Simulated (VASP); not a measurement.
# Na2C (I4/mmm) in VASP: a series of runs

Runs on Na2C. Level: PBE. Tasks: single point.

All numbers are computed with VASP 6.6.1; they aren't measurements. Logs are shortened: lines on timing, memory, paths and dates and some standing lists are left out, and cuts for length are marked.

## Step 1: The cell of the first run

It takes space group I4/mmm (No. 139, tetragonal). The conventional cell has a = 3.160 Å, b = 3.160 Å, c = 11.774 Å, α = 90.00°, β = 90.00°, γ = 90.00°. Within 3.5 Å of Na (site symmetry 4mm) lie 4 C at 2.62 Å and 5 Na at 2.74 to 3.16 Å. C (site symmetry 4/mmm) has 8 Na at 2.62 Å and 4 C at 3.16 Å within 3.5 Å.

## Step 2: Single point, PBE, collinear spin

File INCAR:

```
ALGO = Normal
EDIFF = 1E-6
ENCUT = 520
GGA = PE
ISIF = 2
ISMEAR = 0
ISPIN = 2
LASPH = T
LCHARG = F
LORBIT = 11
LREAL = F
LWAVE = F
MAGMOM = 0 0 0.43
NBANDS = 20
NELM = 150
PREC = Accurate
SIGMA = 0.1
```

File KPOINTS:

```
k-points
0
Gamma
  8 8 8
```

File POSCAR:

```
Na2C
1.0
   -1.5799946116      1.5799946116      5.8867759114
    1.5799946116     -1.5799946116      5.8867759114
    1.5799946116      1.5799946116     -5.8867759114
Na C
2 1
Direct
    0.6165095903      0.6165095903      0.0000000000
    0.3834904097      0.3834904097      0.0000000000
    0.0000000000      0.0000000000      0.0000000000
```

Potentials or basis: VASP PAW PBE potentials, release 64 (Na_pv, C).

On the command line:

```bash
cat potpaw_PBE.64/Na_pv/POTCAR potpaw_PBE.64/C/POTCAR > POTCAR
mpirun -np 1 vasp_std > vasp.out
```

OUTCAR:

```text
EDIFF = 1E-6
   ENCUT = 520
   GGA = PE
   ISIF = 2
   ISMEAR = 0
   ISPIN = 2
   LASPH = T
   LORBIT = 11
   LREAL = F
   NELM = 150
   PREC = Accurate

 ion  position               nearest neighbor table
   1  0.617  0.617  0.000-   2 2.74
   2  0.383  0.383  0.000-   1 2.74
   3  0.000  0.000  0.000-

  LATTYP: Found a body centered tetragonal cell.
 ALAT       =     3.1599892232
 C/A-ratio  =     3.7258202453

  Lattice vectors:

 A1 = (  -1.5799946116,   1.5799946116,   5.8867759114)
 A2 = (   1.5799946116,  -1.5799946116,   5.8867759114)
 A3 = (   1.5799946116,   1.5799946116,  -5.8867759114)

Analysis of symmetry for initial positions (statically):
=====================================================================
 Subroutine PRICEL returns:
 Original cell was already a primitive cell.

 Routine SETGRP: Setting up the symmetry group for a
 body centered tetragonal supercell.

 Subroutine GETGRP returns: Found 16 space group operations
 (whereof 16 operations were pure point group operations)
 out of a pool of 16 trial point group operations.

The static configuration has the point symmetry D_4h.

Analysis of symmetry for dynamics (positions and initial velocities):
=====================================================================
 Subroutine PRICEL returns:
 Original cell was already a primitive cell.

 Routine SETGRP: Setting up the symmetry group for a
 body centered tetragonal supercell.

 Subroutine GETGRP returns: Found 16 space group operations
 (whereof 16 operations were pure point group operations)
 out of a pool of 16 trial point group operations.

The dynamic configuration has the point symmetry D_4h.

Analysis of structural, dynamic, and magnetic symmetry:
=====================================================================
 Subroutine PRICEL returns:
 Original cell was already a primitive cell.

 Routine SETGRP: Setting up the symmetry group for a
 body centered tetragonal supercell.

 Subroutine GETGRP returns: Found 16 space group operations
 (whereof 16 operations were pure point group operations)
 out of a pool of 16 trial point group operations.

The overall configuration has the point symmetry D_4h.

 Subroutine INISYM returns: Found 16 space group operations
 (whereof 16 operations are pure point group operations),
 and found     1 'primitive' translations

----------------------------------------------------------------------------------------

                                     Primitive cell
[... 112 lines left out ...]
     AMIX     =   0.40;   BMIX     =  1.00
     AMIX_MAG =   1.60;   BMIX_MAG =  1.00
  volume/ion in A,a.u.               =      19.59       132.23
  Fermi-wavevector in a.u.,A,eV,Ry     =   1.103442  2.085203 16.566233  1.217584
  Thomas-Fermi vector in A             =   2.239900
   LORBIT       =     11    0 simple, 1 ext, 2 COOP (PROOUT), +10 PAW based schemes
   GGA     = PE    functional components
   LHFCALC =     F    Hartree Fock is set to
   AEXX    =    0.0000 exact exchange contribution
   IVDW    =     0    specifies the selected vdW correction
   LEPSILON=     F    determine dielectric tensor
   LRPA    =     F    only Hartree local field effects (RPA)
 spin polarized calculation
 Gauss-broadening in eV      SIGMA  =   0.10
  energy-cutoff  :      520.00
  volume of cell :       58.78
 maximum number of plane-waves:      1602
   NGX = 23   NGY = 23   NGZ = 23

 number of electron      17.9999997 magnetization       0.4167942

 Free energy of the ion-electron system (eV)
  ---------------------------------------------------
  ext. energy  EPLUGINS =         0.00000000
  ---------------------------------------------------
  free energy    TOTEN  =        -7.77042958 eV

  energy without entropy =       -7.76208844  energy(sigma->0) =       -7.76625901

 E-fermi :   1.0799     XC(G=0):  -8.0686

 val. band max:        1.0549597808   @ k =   0.2500   0.1250   0.1250
 cond. band min:       1.0943432400   @ k =   0.2500   0.2500   0.2500
 fundamental gap:      0.0393834593
 Fermi energy:         1.0798613862

 spin component 1

 k-point     1 :       0.0000    0.0000    0.0000
  band No.  band energies     occupation
      1     -22.5558      1.00000
      2     -22.3754      1.00000
      3     -22.3517      1.00000
      4     -22.3517      1.00000
      5     -22.3356      1.00000
      6     -22.3356      1.00000
[... 541 lines left out ...]
     19      15.0483      0.00000
     20      15.6457      0.00000

 [... further k-points ...]

 spin component 2

 k-point     1 :       0.0000    0.0000    0.0000
  band No.  band energies     occupation
      1     -22.5591      1.00000
      2     -22.3784      1.00000
      3     -22.3498      1.00000
      4     -22.3498      1.00000
      5     -22.3338      1.00000
      6     -22.3338      1.00000
[... 541 lines left out ...]
     19      15.2251      0.00000
     20      15.7005      0.00000

 [... further k-points ...]
[... 5 lines left out ...]
  --------------------------------------------------------------------------------------
  -------------------------------------------------------------------------------------
  Total        0.0108202      0.0108202      0.0995611      0.0000000     -0.0000000      0.0000000
  in kB        0.2949158      0.2949158      2.7136366      0.0000000     -0.0000000      0.0000000
  external PRESSURE =       1.1011560 kB  Pullay stress =       0.0000000 kB

 VOLUME and BASIS-vectors are now :
 -----------------------------------------------------------------------------
  energy-cutoff  :      520.00
  volume of cell :       58.78
      direct lattice vectors                 reciprocal lattice vectors
    -1.579994612  1.579994612  5.886775911     0.000000000  0.316456775  0.084936136
     1.579994612 -1.579994612  5.886775911     0.316456775  0.000000000  0.084936136
     1.579994612  1.579994612 -5.886775911     0.316456775  0.316456775  0.000000000

 POSITION                                       TOTAL-FORCE (eV/Angst)
 -----------------------------------------------------------------------------------
      0.00000      0.00000      7.25851        -0.000000     -0.000000      0.023297
      0.00000      0.00000      4.51504         0.000000      0.000000     -0.023297
      0.00000      0.00000      0.00000         0.000000      0.000000     -0.000000
 -----------------------------------------------------------------------------------
    total drift:                               -0.000000     -0.000000     -0.000000

  FREE ENERGIE OF THE ION-ELECTRON SYSTEM (eV)
  ---------------------------------------------------
  free  energy   TOTEN  =        -7.7704295762 eV

  energy  without entropy=       -7.7620884401  energy(sigma->0) =       -7.76625901

 total charge

# of ion       s       p       d       tot
------------------------------------------
    1        0.095   5.991   0.000   6.086
    2        0.095   5.991   0.000   6.086
    3        0.970   1.133   0.000   2.103
--------------------------------------------------
tot          1.159  13.116   0.000  14.275

 magnetization (x)

# of ion       s       p       d       tot
------------------------------------------
    1       -0.004   0.002   0.000  -0.001
    2       -0.004   0.002   0.000  -0.001
    3        0.010   0.204   0.000   0.214
--------------------------------------------------
tot          0.003   0.208   0.000   0.211
```

stdout:

```text
POSCAR found type information on POSCAR NaC
 POSCAR found :  2 types and       3 ions
 scaLAPACK will be used
 LDA part: xc-table for (Slater+PW92), standard interpolation
 POSCAR, INCAR and KPOINTS ok, starting setup
 FFT: planning ... GRIDC
 FFT: planning ... GRID_SOFT
 FFT: planning ... GRID
 WAVECAR not read
 entering main loop
```

Wall time 2.8 min (1 thread of Intel Xeon 6975P-C (Granite Rapids), shared host); peak memory 0.42 GiB.

Results:

```
Free energy                                           : -7.7704 eV
Pressure                                              : 0.1 GPa
Largest force                                         : 0.023 eV/Å
Net moment                                            : 0.42 μB per cell
Site moments                                          : Na -0.00; C +0.21 μB
Valence electrons inside the program's atomic spheres : Na 6.09; C 2.10
```

Forces on the atoms (eV/Å):
```
Na   0.000  0.000  0.023
Na   0.000  0.000 -0.023
C    0.000  0.000  0.000
```

Levels at points of the mesh, in eV from the Fermi level:
Spin up:
| k point | band 7 | band 8 | band 9 | band 10 | band 11 | band 12 |
| --- | --- | --- | --- | --- | --- | --- |
| (0.00, 0.00, 0.00) | -9.51 | -1.78 | -0.91 | 1.41 | 1.41 | 6.80 |
| (0.50, 0.00, 0.00) | -8.42 | -2.37 | -0.75 | 1.78 | 2.35 | 3.37 |
| (0.50, 0.50, 0.00) | -7.61 | -1.35 | -1.33 | 0.01 | 5.23 | 5.86 |
| (0.50, 0.50, 0.50) | -9.48 | -2.86 | 1.30 | 1.41 | 1.41 | 4.31 |
Spin down:
```csv
k point,band 7,band 8,band 9,band 10,band 11,band 12
"(0.00, 0.00, 0.00)",-9.06,-1.27,-1.06,1.80,1.80,7.13
"(0.50, 0.00, 0.00)",-7.91,-2.11,-0.19,2.18,2.21,3.35
"(0.50, 0.50, 0.00)",-7.04,-1.04,-1.02,0.72,5.08,5.67
"(0.50, 0.50, 0.50)",-9.02,-2.68,1.58,1.80,1.80,4.42
```

## Step 3: Single point, PBE

This run uses another cell than the first one, of 19.67 Å³/atom.

File INCAR:

```
PREC = Accurate ; ENCUT = 520
EDIFF = 1E-6 ; ISMEAR = 0
SIGMA = 0.1 ; LREAL = False
LASPH = True ; NELM = 80
ALGO = Normal ; ISIF = 2
LWAVE = False ; LCHARG = False
GGA = PE ; NBANDS = 16
```

File KPOINTS:

```
regular mesh
0
Gamma
  20 20 20
```

File POSCAR:

```
Na2C
1.0
   -1.5608347712      1.5608347712      6.0548786161
    1.5608347712     -1.5608347712      6.0548786161
    1.5608347712      1.5608347712     -6.0548786161
Na C
2 1
Direct
    0.6154695461      0.6154695461      0.0000000000
    0.3845304539      0.3845304539      0.0000000000
    0.0000000000      0.0000000000      0.0000000000
```

Potentials or basis: VASP PAW PBE potentials, release 64 (Na_pv, C).

On the command line:

```bash
cat potpaw_PBE.64/Na_pv/POTCAR potpaw_PBE.64/C/POTCAR > POTCAR
mpirun -np 1 vasp_std > vasp.out
```

OUTCAR:

```text
PREC = Accurate
   ENCUT = 520
   EDIFF = 1E-6
   ISMEAR = 0
   LREAL = False
   LASPH = True
   NELM = 80
   ISIF = 2
   GGA = PE

 ion  position               nearest neighbor table
   1  0.615  0.615  0.000-
   2  0.385  0.385  0.000-
   3  0.000  0.000  0.000-

  LATTYP: Found a body centered tetragonal cell.
 ALAT       =     3.1216695424
 C/A-ratio  =     3.8792566182

  Lattice vectors:

 A1 = (  -1.5608347712,   1.5608347712,   6.0548786161)
 A2 = (   1.5608347712,  -1.5608347712,   6.0548786161)
 A3 = (   1.5608347712,   1.5608347712,  -6.0548786161)

Analysis of symmetry for initial positions (statically):
=====================================================================
 Subroutine PRICEL returns:
 Original cell was already a primitive cell.

 Routine SETGRP: Setting up the symmetry group for a
 body centered tetragonal supercell.

 Subroutine GETGRP returns: Found 16 space group operations
 (whereof 16 operations were pure point group operations)
 out of a pool of 16 trial point group operations.
[... 159 lines left out ...]
  ext. energy  EPLUGINS =         0.00000000
  ---------------------------------------------------
  free energy    TOTEN  =        -7.78305885 eV

  energy without entropy =       -7.77520004  energy(sigma->0) =       -7.77912945

 E-fermi :   1.0928     XC(G=0):  -8.0509

 val. band max:        1.0904810277   @ k =  -0.2000  -0.4000   0.2000
 cond. band min:       1.0936489596   @ k =   0.4500   0.2000   0.1000
 fundamental gap:      0.0031679319
 Fermi energy:         1.0928049994

 k-point     1 :       0.0000    0.0000    0.0000
  band No.  band energies     occupation
      1     -22.5285      2.00000
      2     -22.3708      2.00000
      3     -22.3321      2.00000
      4     -22.3321      2.00000
      5     -22.3182      2.00000
      6     -22.3182      2.00000
[... 433 lines left out ...]
      3     -22.4053      2.00000
      4     -22.3670      2.00000
      5     -22.3265      2.00000
      6     -22.3122      2.00000
[... 8 lines left out ...]
     15      11.3236      0.00000
     16      13.0292      0.00000

 [... further k-points ...]
[... 5 lines left out ...]
  --------------------------------------------------------------------------------------
  -------------------------------------------------------------------------------------
  Total        0.0265038      0.0265038      0.0178857      0.0000000      0.0000000      0.0000000
  in kB        0.7196812      0.7196812      0.4856659      0.0000000      0.0000000      0.0000000
  external PRESSURE =       0.6416761 kB  Pullay stress =       0.0000000 kB

 VOLUME and BASIS-vectors are now :
 -----------------------------------------------------------------------------
  energy-cutoff  :      520.00
  volume of cell :       59.00
      direct lattice vectors                 reciprocal lattice vectors
    -1.560834771  1.560834771  6.054878616     0.000000000  0.320341403  0.082578039
     1.560834771 -1.560834771  6.054878616     0.320341403  0.000000000  0.082578039
     1.560834771  1.560834771 -6.054878616     0.320341403  0.320341403  0.000000000

 POSITION                                       TOTAL-FORCE (eV/Angst)
 -----------------------------------------------------------------------------------
      0.00000      0.00000      7.45319        -0.000000     -0.000000      0.004608
      0.00000      0.00000      4.65657        -0.000000     -0.000000     -0.004608
      0.00000      0.00000      0.00000         0.000000      0.000000      0.000000
 -----------------------------------------------------------------------------------
    total drift:                                0.000000      0.000000      0.000000

  FREE ENERGIE OF THE ION-ELECTRON SYSTEM (eV)
  ---------------------------------------------------
  free  energy   TOTEN  =        -7.7830588514 eV

  energy  without entropy=       -7.7752000396  energy(sigma->0) =       -7.77912945
```

stdout:

```text
POSCAR found type information on POSCAR NaC
 POSCAR found :  2 types and       3 ions
 scaLAPACK will be used
 LDA part: xc-table for (Slater+PW92), standard interpolation
 POSCAR, INCAR and KPOINTS ok, starting setup
 FFT: planning ... GRIDC
 FFT: planning ... GRID_SOFT
 FFT: planning ... GRID
 WAVECAR not read
 entering main loop
```

Wall time 9.7 min (1 thread of Intel Xeon 6975P-C (Granite Rapids), shared host); peak memory 0.68 GiB.

Results:

```yaml
Free_energy: -7.7831 eV
Pressure: 0.1 GPa
Largest_force: 0.005 eV/Å
Band_gap_on_the_k_mesh: zero (bands 9 and 10 overlap by 1.68 eV)
```

Forces in eV/Å, atoms in the order of the input:
```
Na   0.000  0.000  0.005
Na   0.000  0.000 -0.005
C    0.000  0.000  0.000
```
